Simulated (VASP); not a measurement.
Here is a VASP 6.6.1 calculation.

INCAR

```
SYSTEM = LiTi36O72
PREC     = Accurate       ! precision mode
ENCUT    = 520            ! plane-wave cutoff, eV
EDIFF    = 1E-6           ! SCF threshold, eV
ISMEAR   = -1             ! smearing method
SIGMA    = 0.01           ! smearing width, eV
LREAL    = Auto         
LASPH    = .True.         ! aspherical terms in the spheres
NELM     = 100            ! most SCF steps
ALGO     = Normal         ! electronic algorithm
ISIF     = 2              ! what is computed and relaxed
LWAVE    = .False.        ! write WAVECAR
LCHARG   = .False.        ! write CHGCAR
GGA      = PE             ! functional
NBANDS   = 494            ! bands
NELECT   = 866.0
```

File KPOINTS:

```
regular mesh
0
Gamma
  1 1 1
  0 0 0
```

POSCAR

```
LiTi36O72
1.0
    0.0000000000    -11.3955101200      0.0000000000
   11.3955101200      0.0000000000      0.0000000000
   -3.7985033700      3.7985033700      9.7031425200
Ti O Li
36 72 1
Direct
    0.0009696652      0.0001151182      0.0013699685
    0.2553606787      0.0760253108      0.2450357701
    0.0000499789      0.0018784183      0.4995679482
    0.2483642813      0.0844480563      0.7476277902
    0.0009499478      0.3319462753      0.0011583876
    0.2506806049      0.4158459183      0.2494854626
   -0.0058658565      0.3377942306      0.5058657017
    0.2480607390      0.4161389540      0.7461416737
    0.0007323297      0.6684055554      0.0003544213
    0.2493707897      0.7475469082      0.2492632665
    0.0000081351      0.6680642309      0.4996988337
    0.2485780568      0.7484199191      0.7482140951
    0.3332942300     -0.0024195695     -0.0068174821
    0.5827912286      0.0837058046      0.2505685138
    0.3333178663      0.0018451231      0.4993651273
    0.5819485851      0.0843112753      0.7473364413
    0.3331470899      0.3328596083     -0.0019628692
    0.5820723776      0.4179534412      0.2494552662
    0.3432105116      0.3377681927      0.5057196666
    0.5872302944      0.4190905640      0.7549183149
    0.3331871559      0.6651952854     -0.0015830954
    0.5817251817      0.7499172134      0.2484386883
    0.3337030038      0.6680215169      0.4996401929
    0.5821666275      0.7492761277      0.7482269775
    0.6632661314     -0.0017480646     -0.0054971881
    0.9073712674      0.0762175147      0.2451969550
    0.6671321749     -0.0013791002      0.4989526836
    0.9156044516      0.0835852704      0.7495211974
    0.6671126323      0.3316745554      0.0002495068
    0.9147220538      0.4159558783      0.2497579516
    0.6660506524      0.3322479564      0.4969817758
    0.9154399572      0.4194889255      0.7561855332
    0.6671899095      0.6678625428      0.0002251848
    0.9156531632      0.7476890282      0.2493487028
    0.6673031756      0.6666419503      0.4997497450
    0.9157083480      0.7513986347      0.7496256996
    0.3147199695      0.1520639777      0.4544525643
    0.0694415398      0.0699195351      0.2080371381
    0.1816548839      0.0123156459      0.0415490135
    0.2569925529      0.2637709243      0.2944228629
    0.3179471410      0.1525019806      0.9544177034
    0.0684529089      0.0687842674      0.7056678788
    0.1800041404      0.0135282231      0.5410154483
    0.2638748805      0.2640037909      0.7901106249
    0.3240144115      0.4853318937      0.4571580795
    0.0694301437      0.4002786059      0.2080935115
    0.1808897584      0.3486776836      0.0426510277
    0.2631610292      0.5965631288      0.2921301005
    0.3168732362      0.4845525222      0.9535076890
    0.0678108322      0.4033226224      0.7071106073
    0.1789056724      0.3462660608      0.5378011288
    0.2637685918      0.5963193912      0.7902195587
    0.3184278979      0.8188994819      0.4555771484
    0.0691091125      0.7371476574      0.2072828463
    0.1804862482      0.6805091467      0.0422571347
    0.2673324400      0.9299463924      0.2906322353
    0.3173356486      0.8176782344      0.9547085370
    0.0686789950      0.7358757172      0.7057867063
    0.1800064627      0.6787645648      0.5408189140
    0.2649099617      0.9305305369      0.7910063141
    0.6514767586      0.1513783041      0.4550471140
    0.4034912122      0.0726699536      0.2055088850
    0.5130204232      0.0118161822      0.0404547289
    0.5976925187      0.2649614729      0.2934548260
    0.6509440563      0.1525719834      0.9560137843
    0.4016460001      0.0690439524      0.7049060638
    0.5138980727      0.0162870013      0.5417056370
    0.5981013004      0.2640211267      0.7927020534
    0.6520011647      0.4861577772      0.4574098536
    0.4017551360      0.3990189706      0.2061816567
    0.5138607554      0.3500933611      0.0427698551
    0.5977227067      0.5969274812      0.2923599230
    0.6529759097      0.4857331114      0.9567411775
    0.4033113823      0.4033387615      0.7066548787
    0.5169472340      0.3445587249      0.5433738595
    0.5971903759      0.5978541461      0.7921298676
    0.6512109202      0.8191444291      0.4553584564
    0.4018388922      0.7331038343      0.2053569754
    0.5134204761      0.6807183837      0.0415422116
    0.5969759359      0.9303482870      0.2906661418
    0.6516865392      0.8188313164      0.9561567277
    0.4016493082      0.7350463181      0.7054438277
    0.5145219662      0.6828045599      0.5425758706
    0.5963361499      0.9310944854      0.7918391371
    0.9874311812      0.1521533481      0.4548196619
    0.7332288792      0.0728507197      0.2058626879
    0.8458297102      0.0124755295      0.0420570964
    0.9395832303      0.2638092703      0.2947011233
    0.9853868321      0.1525661071      0.9585026687
    0.7353875797      0.0674663616      0.7059410893
    0.8472943825      0.0160585800      0.5425778287
    0.9315593330      0.2641035614      0.7943069974
    0.9802090150      0.4855206736      0.4574427296
    0.7356021618      0.3987121095      0.2071657709
    0.8473319090      0.3482589460      0.0434887975
    0.9316000417      0.5965336902      0.2920825902
    0.9841429662      0.4861878119      0.9577738326
    0.7365026063      0.4046745477      0.7091542751
    0.8452152381      0.3448199123      0.5437319909
    0.9320840453      0.5986714153      0.7934059491
    0.9846655701      0.8188771166      0.4555803433
    0.7349122917      0.7338643351      0.2059938825
    0.8473739427      0.6815739934      0.0427082256
    0.9267151897      0.9301777815      0.2909633651
    0.9851311494      0.8199791746      0.9575750311
    0.7357410721      0.7358765641      0.7069654997
    0.8470742827      0.6833116271      0.5430219116
    0.9321702047      0.9318355115      0.7939445375
    0.1137959649      0.2358634270      0.3412699538
```

Potentials or basis: VASP PAW PBE potentials, release 64 (Ti_sv, O, Li_sv).

Launch:

```bash
$ cat potpaw_PBE.64/Ti_sv/POTCAR potpaw_PBE.64/O/POTCAR potpaw_PBE.64/Li_sv/POTCAR > POTCAR
$ mpirun -np 1 vasp_gam > vasp.out
```

Problem. Estimate the largest force.

Solution. 0.416 eV/Å.

Forces on the atoms (eV/Å):
```
Ti   0.004  0.003  0.006
Ti   0.014  0.037  0.030
Ti  -0.006 -0.009  0.003
Ti  -0.026 -0.004 -0.006
Ti   0.015  0.008 -0.002
Ti   0.013 -0.013 -0.004
Ti  -0.030 -0.021 -0.026
Ti  -0.017  0.005 -0.017
Ti  -0.002  0.001  0.000
Ti  -0.008  0.007 -0.013
Ti  -0.009 -0.001  0.013
Ti  -0.006 -0.002 -0.011
Ti   0.015  0.023  0.032
Ti  -0.007 -0.012  0.003
Ti  -0.010  0.002  0.006
Ti  -0.027  0.003  0.011
Ti   0.013 -0.003 -0.001
Ti  -0.013  0.003 -0.006
Ti  -0.027  0.021 -0.021
Ti   0.000 -0.002 -0.022
Ti   0.006  0.004  0.003
Ti  -0.007 -0.006 -0.005
Ti  -0.006 -0.004  0.011
Ti   0.002 -0.005 -0.003
Ti   0.018 -0.013  0.031
Ti   0.030 -0.037  0.040
Ti   0.012  0.003  0.004
Ti  -0.019 -0.007  0.006
Ti   0.021  0.018 -0.014
Ti   0.010  0.013  0.001
Ti   0.001 -0.001  0.016
Ti  -0.002 -0.013 -0.025
Ti   0.000 -0.004  0.002
Ti  -0.010 -0.004 -0.013
Ti   0.018  0.008  0.003
Ti  -0.006  0.005  0.003
O    0.004 -0.061  0.021
O    0.021  0.003  0.033
O   -0.011 -0.007 -0.023
O   -0.009 -0.021 -0.009
O   -0.015  0.005  0.025
O   -0.001  0.006  0.024
O    0.004 -0.002 -0.018
O    0.006  0.000 -0.010
O    0.000  0.004  0.017
O   -0.039  0.001  0.035
O    0.006 -0.002 -0.012
O   -0.012  0.005 -0.016
O   -0.005 -0.002  0.018
O   -0.001  0.005  0.035
O   -0.027 -0.001 -0.046
O   -0.001  0.001 -0.019
O   -0.003 -0.004  0.019
O    0.000  0.005  0.020
O   -0.007 -0.008 -0.017
O   -0.031  0.014 -0.014
O    0.003 -0.003  0.025
O    0.004  0.008  0.021
O   -0.007 -0.004 -0.020
O    0.006  0.001 -0.024
O   -0.002 -0.002  0.032
O   -0.011 -0.005  0.001
O    0.006 -0.007 -0.017
O    0.008  0.001 -0.024
O   -0.019 -0.006  0.018
O    0.000  0.000  0.024
O   -0.019 -0.004 -0.019
O    0.011  0.003 -0.009
O   -0.011 -0.001  0.019
O    0.000  0.000  0.018
O   -0.005 -0.003 -0.019
O    0.014 -0.001 -0.014
O   -0.009  0.003  0.032
O   -0.004  0.001  0.030
O    0.003 -0.020  0.003
O   -0.004  0.000 -0.016
O   -0.022  0.001  0.019
O    0.002  0.007  0.020
O   -0.006 -0.006 -0.020
O   -0.001  0.001 -0.013
O    0.004  0.002  0.019
O    0.005 -0.002  0.019
O   -0.013  0.002 -0.024
O    0.007 -0.002 -0.021
O    0.001  0.061  0.019
O   -0.010  0.010  0.005
O   -0.009 -0.005 -0.019
O   -0.014  0.020 -0.011
O   -0.008  0.000  0.020
O    0.007  0.006  0.023
O   -0.017  0.000 -0.017
O    0.016 -0.003 -0.015
O   -0.002 -0.001  0.018
O   -0.002  0.011  0.024
O    0.004 -0.003 -0.014
O   -0.009 -0.006 -0.014
O   -0.012  0.001  0.036
O   -0.006  0.006  0.020
O    0.005  0.011  0.010
O   -0.008  0.001 -0.017
O   -0.006  0.006  0.020
O    0.005 -0.001  0.025
O   -0.008  0.002 -0.016
O   -0.029 -0.017 -0.013
O   -0.005  0.000  0.021
O    0.004  0.005  0.018
O   -0.011 -0.006 -0.023
O    0.002  0.001 -0.017
Li   0.339 -0.004 -0.241
```

Caveat: the k points lie up to 0.65 Å⁻¹ apart; the cell carries a net charge on a neutralising background, which shifts energy and pressure.

Time and hardware: a run of the PBE single point behind this (109 atoms in its input) needed 36 min of wall time on one MPI rank of Intel Xeon (Emerald Rapids). The host was shared with other jobs, which can slow a run.
